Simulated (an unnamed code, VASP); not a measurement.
**BN in VASP and in the unnamed code**

POSCAR

```
BN
1.0
   -0.0383525408      1.8048254497      1.8048254497
    1.8048254497     -0.0383525408      1.8048254497
    1.7664729089      1.7664729089      0.0000000000
B N
1 1
Direct
   -0.0001979871     -0.0001979871      0.0001979871
    0.2501979871      0.2501979871      0.2498020129
```

The input INCAR.step1:

```
SYSTEM = BN
PREC = Accurate
ENCUT = 520
EDIFF = 1E-5
ISMEAR = 0
SIGMA = 0.01
LREAL = .False.
LASPH = .True.
NELM = 60
ALGO = Normal
ISIF = 2
LWAVE = .True.
LCHARG = .False.
NBANDS = 11
GGA = PE
```

INCAR.step2

```
SYSTEM = BN
PREC = Accurate
ENCUT = 520
EDIFF = 1E-6
ISMEAR = 0
SIGMA = 0.01
LREAL = .False.
LASPH = .True.
NELM = 60
ALGO = Normal
ISIF = 2
LWAVE = .False.
LCHARG = .False.
GGA = PE
LHFCALC = .True.
HFSCREEN = 0.2079
PRECFOCK = Normal
NBANDS = 11
ISTART = 1
```

Contents of KPOINTS:

```
regular mesh
0
Gamma
  8 8 8
  0 0 0
```

Input for the unnamed code:

```yaml
crystal:
  lattice:
    - [-0.0383525408, 1.8048254497, 1.8048254497]
    - [1.8048254497, -0.0383525408, 1.8048254497]
    - [1.7664729089, 1.7664729089, 0.0]
  atoms:
    - { symbol: B, position: [-0.0001979871, -0.0001979871, 0.0001979871] }
    - { symbol: "N", position: [0.2501979871, 0.2501979871, 0.2498020129] }
kpoints:
  mp_grid: { grid: [8, 8, 8] }
  band_path:
    path:
      - [0.0, 0.0, 0.0]
      - [-0.5, -0.5, 0.0]
      - [-0.375, -0.375, 0.25]
      - [-0.375, 0.0, 0.375]
      - [0.0, 0.0, 0.5]
      - [-0.5, -0.25, 0.25]
    npoints: 1
hamiltonian:
  xc: hse06
scf:
  occupations: { method: fixed }
  n_extra_bands: 4
output:
  forces: true
  stress: true
  eigenvalues: true
  write_density: true
  write_potential: true
  elf: true
  volumetric_format: npy
```

Change from the starting cell: shear_xy strain -4.2%.

Alike in both runs: task single point; functional HSE06; k mesh 8 × 8 × 8; no spin polarisation.

|  | VASP | unnamed code |
| --- | --- | --- |
| version | VASP 6.6.1 | unnamed code |
| potentials or method | VASP PAW PBE potentials, release 64 (B, N) | plane waves, PAW |
| plane-wave cutoff (eV) | 520 | 420 |
| occupations | gaussian, width 0.01 eV | fixed |
| valence electrons in the cell | 8 | 8 |

The unnamed code gave:

```
gap on the k mesh at the Fermi level (eV)                     : 5.59
pressure (GPa)                                                : -3.6
traceless stress, the component that is largest in VASP (GPa) : 19.98
rms of the force components (eV/Å)                            : 0.018
```

Task: Which values does VASP return?

Result: gap on the k mesh at the Fermi level (eV): 5.58; pressure (GPa): -3.1; traceless stress, the component that is largest in VASP (GPa): 20.13; rms of the force components (eV/Å): 0.023.

Atom by atom the forces differ by 0.005 eV/Å (rms over components). The unnamed code's warnings: stress exchange threshold loose, stress scf threshold loose.

Run times:

- unnamed code: 7.1 s of wall time on 4 threads (processor not recorded), started by `dft run input.yaml --threads 4 --pin off --max-ram 3686MiB --backend cpu --events-out ev --progress --plain --runs-dir out`.

Each run was timed once on a host shared with other jobs, which can slow it. A run may also have computed things that aren't shown. The unnamed code was a development build. These times show the scale of the cost.
